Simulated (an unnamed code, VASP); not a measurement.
# One calculation of TePd, two programs

```
CELL_PARAMETERS angstrom
3.63109 0.00000 0.00000
0.00000 3.63109 0.00000
0.00000 0.00000 3.63109
ATOMIC_POSITIONS crystal
Pd 0.00000 0.00000 0.00000
Te 0.50000 0.50000 0.50000
```

Alike in both runs: functional LDA; k mesh 7 × 7 × 7; occupations fermi-dirac, width 0.05 eV; no spin polarisation; Hubbard terms Pd d U = 6.0 eV.

```csv
,VASP,unnamed code
version,VASP 6.6.1,unnamed code
potentials or method,"VASP PAW LDA potentials, release 64 (Pd, Te)",unnamed-code PAW
plane-wave cutoff (eV),500,420
valence electrons in the cell,16,34
task,single point,projected density of states
```

|  | VASP | unnamed code | unnamed code less VASP |
| --- | --- | --- | --- |
| gap on the k mesh at the Fermi level (eV) | none | none | - |
| pressure (GPa) | -18.0 | -15.7 | +2.32 |

LDA's correlation is that of Perdew and Zunger in VASP and of Perdew and Wang (1992) in the unnamed code. The programs project onto different local orbitals, so the same U acts differently, and such runs can settle in different states. A gap of «none» marks a metal or a gap that the smearing closes. VASP's potentials hold 16 valence electrons a cell and the unnamed code's 34, so a difference there can come from the potentials and not from the codes.

Neither program's run includes spin-orbit coupling.

Time and hardware:

- unnamed code: 3.3 s of wall time on 2 threads of an Intel Xeon Platinum 8259CL (Skylake/Cascade Lake), started by `dft run input.yaml --threads 2 --pin off --max-ram 5632MiB --backend cpu --events-out ev --progress --plain --runs-dir out`.

Each run was timed once on a host shared with other jobs, which can slow it. A run may also have computed things that aren't shown. The unnamed code was a development build.
